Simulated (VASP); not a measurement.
BN, 4 atoms in the cell. It takes space group P6_3/mmc (No. 194, hexagonal). Conventional cell: a = 2.464 Å, b = 2.464 Å, c = 6.546 Å, α = 90.00°, β = 90.00°, γ = 120.00°. Within 1.9 Å of B (site symmetry -6m2) lie 3 N at 1.42 Å. Within 1.9 Å of N (site symmetry -6m2) lie 3 B at 1.42 Å. 

- Program: VASP 6.6.1
- Task: single point
- Functional: LDA
- Potentials or basis: VASP PAW LDA potentials, release 64 (B, N)
- Cutoff: 600 eV
- k mesh: 12 × 12 × 4
- Occupations: gaussian, width 0.01 eV
- Spin: no spin polarisation
- Dipole correction: no
- Further INCAR settings: ALGO = Normal; EDIFF = 1e-06; NBANDS = 16

Potentials or basis: VASP PAW LDA potentials, release 64 (B, N).

Command:

```sh
$ cat potpaw_LDA.64/B/POTCAR potpaw_LDA.64/N/POTCAR > POTCAR
$ mpirun -np 1 vasp_std > vasp.out
```

Hardware: 1 thread of Intel Xeon 8481C, on a shared host.

Problem. How long does it take, and how much memory?

Solution. Wall time 17 s on 1 thread of Intel Xeon 8481C (shared host), peak memory 0.15 GiB. Counts: scf iterations 12, k points 57.
